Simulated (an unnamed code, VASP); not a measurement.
# SiSn2 in VASP and in the unnamed code

```xyz
3
Lattice="4.0517 0.0000 0.0000 -2.0258 3.5089 0.0000 0.0000 0.0000 4.3747" Properties=species:S:1:pos:R:3 pbc="T T T"
Si    0.0000    0.0000    0.0000
Sn    0.0000    2.3392    2.1874
Sn    2.0258    1.1696    2.1874
```

Alike in both runs: task relaxation of cell and atoms; functional r2SCAN; k mesh 6 × 6 × 4; occupations gaussian, width 0.1 eV; no spin polarisation.

```csv
,VASP,unnamed code
version,VASP 6.6.1,unnamed code
potentials or method,"VASP PAW PBE potentials, release 64 (Si, Sn_d), cutoff 600 eV","scalar-relativistic, plane waves, PAW"
valence electrons in the cell,32,32
```

```csv
,VASP,unnamed code,unnamed code less VASP
"gap on the k mesh at the Fermi level, each at its own relaxed structure (eV)",none,none,-
relaxed volume (Å³/atom),23.86,23.83,-0.030
relaxed cell length with the largest relative difference (Å),3.120,3.108,-0.0118
```

VASP's potentials were made for PBE, not for r2SCAN. A gap of «none» marks a metal or a gap that the smearing closes.

Noted on VASP's run: the volume moved by over 15 %.

Time and hardware:

|  | VASP | unnamed code |
| --- | --- | --- |
| wall time | not given | 76 s |
| run on | 1 core | 1 thread |
| processor | Intel Xeon 6975P-C (Granite Rapids) | Arm Neoverse V2 |
| launch command | `mpirun -np 1 vasp_std > vasp.out` | `dft run input.yaml --threads 1 --pin off --max-ram 2560MiB --backend cpu --events-out ev --progress --plain --runs-dir out` |

Each time is that of a single run on a shared host, so it is rough. The unnamed code's time covers its whole relaxation, of 15 steps. The unnamed code was a development build. These times show the scale of the cost.
